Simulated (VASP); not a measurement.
Write the native input for VASP 6.6.1 that does the following.

| Item | Value |
| --- | --- |
| Task | single point |
| Functional | PBE |
| Potentials or basis | VASP PAW PBE potentials, release 64 (Sc_sv, Ti_sv, N) |
| Cutoff | 600 eV |
| k mesh | 8 × 4 × 4 |
| Occupations | gaussian, width 0.2 eV |
| Spin | no spin polarisation |
| Dipole correction | no |
| Further INCAR settings | ALGO = Normal; EDIFF = 1e-06; NBANDS = 61 |

The structure of Sc2TiN3 lies in POSCAR:

```
Sc2TiN3
1.0
    3.1146068057      0.0002374890     -0.0004826225
    0.0004419563      5.3914607390      0.0008770418
   -0.0012327165      0.0012354626      7.6707687671
Sc Ti N
4 2 6
Direct
    1.0001234649      0.3332881798      0.6699501562
    0.5000279334      0.8333198032      0.6699576684
    0.4999067134      0.1666974030      0.3300597675
    1.0000203803      0.6666688672      0.3300608361
    0.9998005690      0.0000344914     -0.0000208270
    0.5000863395      0.4999931855     -0.0000032221
    0.5000875823      0.1667059525      0.8447321183
    1.0000423049      0.6667026654      0.8447406129
    0.9999449265      0.3333068416      0.1552613813
    0.4999853925      0.8332979764      0.1552613965
    1.0000216651     -0.0000127181      0.5000042731
    0.4999527282      0.4999973520      0.4999958388
```

The input as run:

INCAR

```
SYSTEM = Sc2TiN3
ALGO     = Normal         ! electronic algorithm
EDIFF    = 1E-6           ! SCF threshold, eV
ENCUT    = 600            ! plane-wave cutoff, eV
GGA      = PE             ! functional
GGA_COMPAT= .FALSE.      
ISIF     = 2              ! what is computed and relaxed
ISMEAR   = 0              ! smearing method
LASPH    = .TRUE.         ! aspherical terms in the spheres
LCHARG   = .FALSE.        ! write CHGCAR
LREAL    = .FALSE.        ! projectors in reciprocal space
LWAVE    = .FALSE.        ! write WAVECAR
NBANDS   = 61             ! bands
NELM     = 120            ! most SCF steps
PREC     = Accurate       ! precision mode
SIGMA    = 0.2            ! smearing width, eV
```

KPOINTS

```
k-points
0
G
  8 4 4
  0 0 0
```

Potentials or basis: VASP PAW PBE potentials, release 64 (Sc_sv, Ti_sv, N).

Command:

```sh
$ cat potpaw_PBE.64/Sc_sv/POTCAR potpaw_PBE.64/Ti_sv/POTCAR potpaw_PBE.64/N/POTCAR > POTCAR
$ mpirun -np 1 vasp_std > vasp.out
```

It gave:

```
Pressure               : 0.7 GPa
Largest force          : 0.020 eV/Å
Band gap on the k mesh : zero (bands 49 and 50 overlap by 2.24 eV)
```

Wall time 12 min on 1 thread of Oxide Virtual Turin-like Processor, with other jobs on the host, peak memory 0.6 GiB.
